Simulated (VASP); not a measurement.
# Rb3Be4Si4O14 (a cell with a defect) in VASP: notebook, part 2 of 2

VASP 6.6.1. Earlier steps stand in the parts before.

### Step 3. Single point, PBEsol

INCAR

```
SYSTEM = Rb3Be4Si4O14
ALGO = Normal ; EDIFF = 1E-6
ENCUT = 520 ; GGA = PS
ISIF = 2 ; ISMEAR = -1
LASPH = .True. ; LCHARG = .False.
LREAL = Auto ; LWAVE = .False.
NBANDS = 86 ; NELECT = 136.0
NELM = 80 ; PREC = Accurate
SIGMA = 0.05
```

KPOINTS

```
k-points
0
Gamma
  2 1 1
  0 0 0
```

POSCAR

```
Rb3Be4Si4O14
1.0
    5.3039250000      0.0000000000      0.0000000000
    0.0000000000      8.6078830000      0.0000000000
    0.0000000000      0.0000000000      9.1941650000
Rb Be Si O
3 4 4 14
Direct
    0.4745919296     -0.0226768882      0.4705919461
    0.0062218074      0.0858980077     -0.0645300579
    0.5396569522      0.5789228315      0.5572556072
    0.5127146406      0.2434744989      0.7553812663
    0.9855342977      0.6898327963      0.3205402557
   -0.0200606155      0.1905114184      0.2666800085
    0.5556074040      0.7244754605      0.8685399925
    1.0347619923      0.7756146314      0.6907315672
    0.0091441715      0.1776046445      0.6089731911
    0.4636566316      0.2811492675      0.0980513184
    0.4925786092      0.6531803464      0.1646805338
    0.2628807911      0.7437252574      0.7997137315
    0.0003016634      0.1638614279      0.4312082718
    0.2022841575      0.6853717691      0.2210749970
    0.6882827340      0.1755832415      0.1561751393
    0.7607385097      0.2604240787      0.6823566904
    0.0021304977     -0.0211666446      0.6571885538
    0.7383211490      0.7471872004      0.7404587584
    1.0631749129      0.6848606097      0.5330989818
    0.4697087534      0.4669673136      0.1269609584
    0.4368840057      0.2609700899      0.9311340399
    0.2085248189      0.2043243385      0.1704776888
    0.2662179424      0.2474708357      0.6591571937
    0.5714447320      0.7455026979      1.0303273870
    0.7004623934      0.6584661989      0.2904015753
```

Potentials or basis: VASP PAW PBE potentials, release 64 (Rb_sv, Be, Si, O).

Command:

```
$ cat potpaw_PBE.64/Rb_sv/POTCAR potpaw_PBE.64/Be/POTCAR potpaw_PBE.64/Si/POTCAR potpaw_PBE.64/O/POTCAR > POTCAR
$ mpirun -np 1 vasp_std > vasp.out
```

OUTCAR:

```text
SYSTEM = Rb3Be4Si4O14
   EDIFF = 1E-6
   ENCUT = 520
   GGA = PS
   ISIF = 2
   ISMEAR = -1
   LASPH = .True.
   LREAL = Auto
   NELECT = 136.0
   NELM = 80
   PREC = Accurate

 ion  position               nearest neighbor table
   1  0.475  0.977  0.471-  13 3.01  17 3.04  23 3.10  13 3.24   9 3.27  17 3.28  19 3.38  25 3.42
                            16 3.47  18 3.47   4 3.49   3 3.54   8 3.54  15 3.54   9 3.55  22 3.66
   2  0.006  0.086  0.935-  22 2.62  17 2.72  21 2.74  15 2.75  16 3.06   9 3.10   6 3.18  23 3.21
                            10 3.31  21 3.38   4 3.38   4 3.43  12 3.48   8 3.50  10 3.65  18 3.71
   3  0.540  0.579  0.557-  18 2.46  25 2.69  19 2.70  19 2.93  12 3.02   7 3.13  16 3.20  23 3.33
                             5 3.35   8 3.36   8 3.40   4 3.42   1 3.54  11 3.67  14 3.69   5 3.78
   4  0.513  0.243  0.755-  16 1.48  23 1.58  21 1.67   2 3.38   3 3.42   2 3.43   1 3.49
   5  0.986  0.690  0.321-  14 1.47  25 1.56  19 2.00   3 3.35   3 3.78   1 3.84   1 3.92
   6  0.980  0.191  0.267-  22 1.51  13 1.53  15 1.86   2 3.18   1 3.71   1 3.75
   7  0.556  0.724  0.869-  24 1.50  18 1.54  12 1.68   3 3.13   2 3.97
   8  0.035  0.776  0.691-  12 1.59  19 1.65  18 1.66  17 1.78   3 3.36   3 3.40   2 3.50   1 3.54
                             1 3.99
   9  0.009  0.178  0.609-  23 1.56  13 1.64  16 1.64  17 1.77   2 3.10   1 3.27   1 3.55   3 4.28

  10  0.464  0.281  0.098-  21 1.55  15 1.59  20 1.62  22 1.65   2 3.31   2 3.65   1 4.31
  11  0.493  0.653  0.165-  24 1.53  25 1.60  20 1.64  14 1.65   3 3.67   1 3.96
  12  0.263  0.744  0.800-   8 1.59   7 1.68   3 3.02   2 3.48   1 3.80
  13  0.000  0.164  0.431-   6 1.53   9 1.64   1 3.01   1 3.24
  14  0.202  0.685  0.221-   5 1.47  11 1.65   3 3.69   1 3.70
  15  0.688  0.176  0.156-  10 1.59   6 1.86   2 2.75   1 3.54
  16  0.761  0.260  0.682-   4 1.48   9 1.64   2 3.06   3 3.20   1 3.47
  17  0.002  0.979  0.657-   9 1.77   8 1.78   2 2.72   1 3.04   1 3.28
  18  0.738  0.747  0.740-   7 1.54   8 1.66   3 2.46   1 3.47   2 3.71
  19  0.063  0.685  0.533-   8 1.65   5 2.00   3 2.70   3 2.93   1 3.38
  20  0.470  0.467  0.127-  10 1.62  11 1.64
  21  0.437  0.261  0.931-  10 1.55   4 1.67   2 2.74   2 3.38
  22  0.209  0.204  0.170-   6 1.51  10 1.65   2 2.62   1 3.66
  23  0.266  0.247  0.659-   9 1.56   4 1.58   1 3.10   2 3.21   3 3.33
  24  0.571  0.746  0.030-   7 1.50  11 1.53   2 3.83
  25  0.700  0.658  0.290-   5 1.56  11 1.60   3 2.69   1 3.42

  LATTYP: Found a simple orthorhombic cell.
 ALAT       =     5.3039250000
 B/A-ratio  =     1.6229269833
 C/A-ratio  =     1.7334643684

  Lattice vectors:

 A1 = (   5.3039250000,   0.0000000000,   0.0000000000)
 A2 = (   0.0000000000,   8.6078830000,   0.0000000000)
 A3 = (   0.0000000000,   0.0000000000,   9.1941650000)

Analysis of symmetry for initial positions (statically):
=====================================================================
 Subroutine PRICEL returns:
 Original cell was already a primitive cell.

 Routine SETGRP: Setting up the symmetry group for a
 simple orthorhombic supercell.

 Subroutine GETGRP returns: Found  1 space group operations
 (whereof  1 operations were pure point group operations)
 out of a pool of  8 trial point group operations.

The static configuration has the point symmetry C_1 .

Analysis of symmetry for dynamics (positions and initial velocities):
=====================================================================
 Subroutine PRICEL returns:
 Original cell was already a primitive cell.

 Routine SETGRP: Setting up the symmetry group for a
 simple orthorhombic supercell.

 Subroutine GETGRP returns: Found  1 space group operations
 (whereof  1 operations were pure point group operations)
 out of a pool of  8 trial point group operations.

The dynamic configuration has the point symmetry C_1 .

 Subroutine INISYM returns: Found  1 space group operations
 (whereof  1 operations are pure point group operations),
 and found     1 'primitive' translations
[... 113 lines left out ...]
   LNONCOLLINEAR =      F non collinear calculations
   LSORBIT =      F    spin-orbit coupling
   LASPH  =      T    aspherical Exc in radial PAW
   ENCUT  =  520.0 eV  38.22 Ry    6.18 a.u.   9.86 16.00 17.10*2*pi/ulx,y,z
   NELM   =     80;   NELMIN=  2; NELMDL= -5     # of ELM steps
   EDIFF  = 0.1E-05   stopping-criterion for ELM
   LREAL  =      T    real-space projection
   EDIFFG = 0.1E-04   stopping-criterion for IOM
   NSW    =      0    number of steps for IOM
   IBRION =     -1    ionic relax: 0-MD 1-quasi-New 2-CG
   NFREE  =      0    steps in history (QN), initial steepest desc. (CG)
   ISIF   =      2    stress and relaxation
   ISYM   =      2    0-nonsym 1-usesym 2-fastsym
   POTIM  = 0.5000    time-step for ionic-motion
   TEBEG  =    0.0;   TEEND  =   0.0 temperature during run
   PSTRESS=    0.0 pullay stress
   NELECT =     136.0000    total number of electrons
   NUPDOWN=      -1.0000    fix difference up-down
   EMIN   =  10.00;   EMAX   =-10.00  energy-range for DOS
   EFERMI =   0.00;   METHOD = LEGACY
   ISMEAR =    -1;   SIGMA  =   0.05  broadening in eV -4-tet -1-fermi 0-gaus
   EFERMI_NEDOS =   21; number of points for ismear=-14 and -15
   IALGO  =     38    algorithm
   IMIX   =      4    mixing-type and parameters
     AMIX     =   0.40;   BMIX     =  1.00
     AMIX_MAG =   1.60;   BMIX_MAG =  1.00
  volume/ion in A,a.u.               =      16.79       113.31
  Fermi-wavevector in a.u.,A,eV,Ry     =   1.124396  2.124800 17.201375  1.264265
  Thomas-Fermi vector in A             =   2.261067
   LORBIT       =      0    0 simple, 1 ext, 2 COOP (PROOUT), +10 PAW based schemes
   GGA     = PS    functional components
   LHFCALC =     F    Hartree Fock is set to
   AEXX    =    0.0000 exact exchange contribution
   IVDW    =     0    specifies the selected vdW correction
   LEPSILON=     F    determine dielectric tensor
   LRPA    =     F    only Hartree local field effects (RPA)
 non-spin polarized calculation
  energy-cutoff  :      520.00
  volume of cell :      419.76
 maximum number of plane-waves:     11332
 NGX is ok and might be reduce to    40

 number of electron     135.9999995 magnetization

 Free energy of the ion-electron system (eV)
  ---------------------------------------------------
  ext. energy  EPLUGINS =         0.00000000
  ---------------------------------------------------
  free energy    TOTEN  =      -174.53986582 eV

  energy without entropy =     -174.53986582  energy(sigma->0) =     -174.53986582

 E-fermi :   1.5035     XC(G=0):  -8.1468

 val. band max:        0.2644877936   @ k =   0.0000   0.0000   0.0000
 cond. band min:       3.5341197977   @ k =   0.0000   0.0000   0.0000
 fundamental gap:      3.2696320041
 Fermi energy:         1.5035068860

 k-point     1 :       0.0000    0.0000    0.0000
  band No.  band energies     occupation
      1     -25.8369      2.00000
      2     -24.6728      2.00000
      3     -24.5627      2.00000
      4     -19.0430      2.00000
      5     -18.8579      2.00000
      6     -18.4170      2.00000
[... 72 lines left out ...]
     79       7.3039      0.00000
     80       7.4076      0.00000

 k-point     2 :       0.5000    0.0000    0.0000
  band No.  band energies     occupation
      1     -25.8346      2.00000
      2     -24.6676      2.00000
      3     -24.5601      2.00000
      4     -18.9340      2.00000
      5     -18.8216      2.00000
      6     -18.2521      2.00000
[... 72 lines left out ...]
     79       7.2985      0.00000
     80       7.4200      0.00000
 [bands above 80 left out]

------------------------ aborting loop because EDIFF is reached ----------------------------------------

  FORCE on cell =-STRESS in cart. coord.  units (eV):
  Direction    XX          YY          ZZ          XY          YZ          ZX
  --------------------------------------------------------------------------------------
  -------------------------------------------------------------------------------------
  Total       -0.7291199      0.4970542      5.8792365      3.4762202      1.6749123     -0.3644400
  in kB       -2.7829379      1.8971790     22.4401363     13.2681949      6.3928813     -1.3910111
  external PRESSURE =       7.1847925 kB  Pullay stress =       0.0000000 kB

 VOLUME and BASIS-vectors are now :
 -----------------------------------------------------------------------------
  energy-cutoff  :      520.00
  volume of cell :      419.76
      direct lattice vectors                 reciprocal lattice vectors
     5.303925000  0.000000000  0.000000000     0.188539619  0.000000000  0.000000000
     0.000000000  8.607883000  0.000000000     0.000000000  0.116172583  0.000000000
     0.000000000  0.000000000  9.194165000     0.000000000  0.000000000  0.108764635

 POSITION                                       TOTAL-FORCE (eV/Angst)
 -----------------------------------------------------------------------------------
      2.51720      8.41268      4.32670         0.173561      0.143333     -0.385500
      0.03300      0.73940      8.60087        -0.340736     -0.320728      0.493150
      2.86230      4.98330      5.12350        -0.388373     -1.404930     -0.588998
      2.71940      2.09580      6.94510        -1.971898      0.892216      1.838867
      5.22720      5.93800      2.94710        -0.466749     -0.716035      1.039754
      5.19752      1.63990      2.45190        -0.977527      0.144437     -1.103677
[... 17 lines left out ...]
      3.03090      6.41720      0.27884         1.083077      1.715901     -2.933966
      3.71520      5.66800      2.67000         1.779171      1.270259      1.620392
 -----------------------------------------------------------------------------------
    total drift:                                0.006411     -0.004692      0.001015

  FREE ENERGIE OF THE ION-ELECTRON SYSTEM (eV)
  ---------------------------------------------------
  free  energy   TOTEN  =      -174.5398658162 eV

  energy  without entropy=     -174.5398658162  energy(sigma->0) =     -174.53986582
```

Run time: 3.6 min. Hardware: 1 thread of AMD EPYC 7R13 (Zen 3), shared host; peak memory 0.39 GiB.

What came out:

| Item | Value |
| --- | --- |
| Free energy | -174.5399 eV |
| Largest force | 5.455 eV/Å |

Forces on the atoms (eV/Å):
```
Rb   0.174  0.143 -0.386
Rb  -0.341 -0.321  0.493
Rb  -0.388 -1.405 -0.589
Be  -1.972  0.892  1.839
Be  -0.467 -0.716  1.040
Be  -0.978  0.144 -1.104
Be  -1.504  1.242 -0.761
Si  -1.328  1.447 -1.483
Si  -1.736 -2.600 -1.158
Si  -0.828  0.046  2.245
Si  -2.240 -3.152  1.755
O    0.618 -0.133  0.269
O   -0.724  0.280  0.163
O    0.614  1.004  0.613
O    3.099 -0.114  2.304
O    1.097 -0.650 -0.390
O    0.548  0.318 -0.284
O    1.110 -0.041  1.506
O   -0.266  0.887 -1.051
O    0.402 -0.152  0.164
O    0.709 -0.833 -5.344
O   -0.464  0.359  0.665
O    2.000  0.366  0.806
O    1.083  1.716 -2.934
O    1.779  1.270  1.620
```

Levels at points of the mesh, in eV from the Fermi level:
```tsv
k point	band 65	band 66	band 67	band 68	band 69	band 70	band 71	band 72
(0.00, 0.00, 0.00)	-2.13	-1.96	-1.83	-1.24	2.03	3.78	3.81	4.27
(0.50, 0.00, 0.00)	-2.40	-2.09	-1.94	-1.74	3.48	3.69	4.18	4.25
```

Caveat: the k points lie up to 0.73 Å⁻¹ apart; the cell carries a net charge on a neutralising background, which shifts energy and pressure; the cell is charged against a uniform background, so pressure and absolute levels hang on convention; the PAW data sets were made with another functional, which shifts forces and pressure a little.

### Step 4. Single point, PBEsol

INCAR

```
  PREC = Accurate
  ENCUT = 520
  EDIFF = 1E-6
  ISMEAR = -1
  SIGMA = 0.05
  LREAL = Auto
  LASPH = True
  NELM = 60
  ALGO = Normal
  ISIF = 2
  LWAVE = False
  LCHARG = False
  GGA = PS
  NBANDS = 86
  NELECT = 136.0
```

KPOINTS

```
regular mesh
0
Gamma
  2 1 1
```

POSCAR

```
Rb3Be4Si4O14
1.0
    5.3039250000      0.0000000000      0.0000000000
    0.0000000000      8.6078830000      0.0000000000
    0.0000000000      0.0000000000      9.1941650000
Rb Be Si O
3 4 4 14
Direct
    0.4923523617     -0.0227814435      0.4386912787
   -0.0278095938      0.1062049751     -0.0601903490
    0.5062665856      0.5322795396      0.5559504316
    0.4992529118      0.2077398124      0.7444069146
    1.0409083839      0.7228955133      0.3873217416
   -0.0342199409      0.2016059001      0.2426539006
    0.5139024402      0.7466644238      0.8809826667
    1.0402484952      0.8167397257      0.6933963008
    0.0078621021      0.1770470161      0.5820865734
    0.4805874895      0.2758866495      0.0921236458
    0.5310972534      0.6404943004      0.2097634750
    0.3091861216      0.7975596323      0.7541087200
   -0.0930254481      0.1755135380      0.4156984348
    0.2961768879      0.6841403397      0.3148953711
    0.7251610835      0.1995728799      0.1418182075
    0.7700335129      0.2111552864      0.6913515257
    0.0153848329     -0.0069355032      0.6253640216
    0.7778201992      0.8108730102      0.7933727533
    0.9946784692      0.7266943568      0.5444975155
    0.4841508883      0.4467532842      0.1905338875
    0.4768166971      0.2245732197      0.9220413164
    0.2143884010      0.1963665166      0.1608085128
    0.2719118389      0.2516646660      0.6190883022
    0.4989889563      0.7179233268      1.0520259317
    0.7980693543      0.6719770703      0.3071513291
```

Command:

```
$ cat potpaw_PBE.64/Rb_sv/POTCAR potpaw_PBE.64/Be/POTCAR potpaw_PBE.64/Si/POTCAR potpaw_PBE.64/O/POTCAR > POTCAR
$ mpirun -np 1 vasp_std > vasp.out
```

Run time: 6.6 min. Hardware: 1 thread of AMD EPYC 7R13 (Zen 3), shared host; peak memory 0.38 GiB.

It converged, with:

```yaml
Free_energy: -173.9910 eV
Largest_force: 4.972 eV/Å
```

Forces on the atoms (eV/Å):
```
Rb   0.253  0.012 -0.077
Rb   0.381 -1.189 -1.378
Rb   0.279  0.146 -0.102
Be  -0.157  1.303  0.547
Be  -0.335 -1.925 -1.692
Be  -0.682  0.143  0.785
Be   1.128  1.875 -0.298
Si  -4.693  1.611 -0.323
Si  -2.603 -2.109  0.140
Si  -3.941  1.274  1.727
Si   0.772 -1.265  0.628
O    2.843 -1.543  2.813
O    0.957  0.869 -1.434
O   -0.066  1.232  0.717
O    3.593 -1.638  3.010
O   -0.849  1.684 -0.270
O    1.512  0.027 -0.128
O    0.464 -1.437  0.911
O    0.291 -1.465  0.357
O    0.364 -0.154 -1.635
O   -0.862  0.956 -2.263
O    1.134  0.557  0.479
O    2.127  0.399  1.480
O    0.320  0.491 -2.192
O   -2.229  0.144 -1.802
```

Levels at points of the mesh, in eV from the Fermi level:
```tsv
k point	band 65	band 66	band 67	band 68	band 69	band 70	band 71	band 72
(0.00, 0.00, 0.00)	-1.82	-1.72	-1.50	-1.22	1.97	3.64	4.03	4.31
(0.50, 0.00, 0.00)	-2.09	-1.87	-1.83	-1.68	3.21	3.75	4.20	4.45
```

Caveat: the k points lie up to 0.73 Å⁻¹ apart; the cell carries a net charge on a neutralising background, which shifts energy and pressure; the cell is charged against a uniform background, so pressure and absolute levels hang on convention; the PAW data sets were made with another functional, which shifts forces and pressure a little.
